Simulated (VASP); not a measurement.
A run of VASP 6.6.1 is set up as follows.

INCAR

```
SYSTEM = KRhCl2F6
PREC = Accurate
ENCUT = 520
EDIFF = 1E-6
ISMEAR = 1
SIGMA = 0.005
LREAL = .FALSE.
LASPH = .TRUE.
NELM = 100
ALGO = Normal
ISIF = 2
LWAVE = .FALSE.
LCHARG = .FALSE.
GGA = PE
NBANDS = 51
```

File KPOINTS:

```
Automatic mesh
0
G
  4 4 4
  0 0 0
```

Contents of POSCAR:

```
KRhCl2F6
1.0
    0.0000000000      4.1163360000      4.1163360000
    4.1163360000      0.0000000000      4.1163360000
    4.1163360000      4.1163360000      0.0000000000
K F Rh Cl
1 6 1 2
Direct
    0.5000000000      0.5000000000      0.5000000000
    0.7760000000      0.2240000000      0.2240000000
    0.2240000000      0.7760000000      0.2240000000
    0.2240000000      0.7760000000      0.7760000000
    0.7760000000      0.2240000000      0.7760000000
    0.2240000000      0.2240000000      0.7760000000
    0.7760000000      0.7760000000      0.2240000000
    0.0000000000      0.0000000000      0.0000000000
    0.2500000000      0.2500000000      0.2500000000
    0.7500000000      0.7500000000      0.7500000000
```

Potentials or basis: VASP PAW PBE potentials, release 64 (K_sv, F, Rh_pv, Cl).

The run is started by

```console
$ cat potpaw_PBE.64/K_sv/POTCAR potpaw_PBE.64/F/POTCAR potpaw_PBE.64/Rh_pv/POTCAR potpaw_PBE.64/Cl/POTCAR > POTCAR
$ mpirun -np 1 vasp_std > vasp.out
```

Q: Estimate the largest force.

A: 0.364 eV/Å.

Q: Estimate the pressure.

A: 15.8 GPa.

Q: Estimate the band gap on the k mesh.

A: Zero (bands 40 and 41 overlap by 0.63 eV).

Forces on the atoms (eV/Å):
```
K    0.000  0.000  0.000
F   -0.364  0.000  0.000
F    0.000 -0.364  0.000
F    0.364  0.000  0.000
F    0.000  0.364  0.000
F    0.000  0.000 -0.364
F    0.000  0.000  0.364
Rh   0.000  0.000  0.000
Cl   0.000  0.000  0.000
Cl   0.000  0.000  0.000
```

Caveat: the cell stands under pressure.

The PBE single point behind this (10 atoms in its input) took 2.1 min of wall time on one MPI rank of Intel Xeon Platinum 8488C (Sapphire Rapids). The host was shared with other jobs.
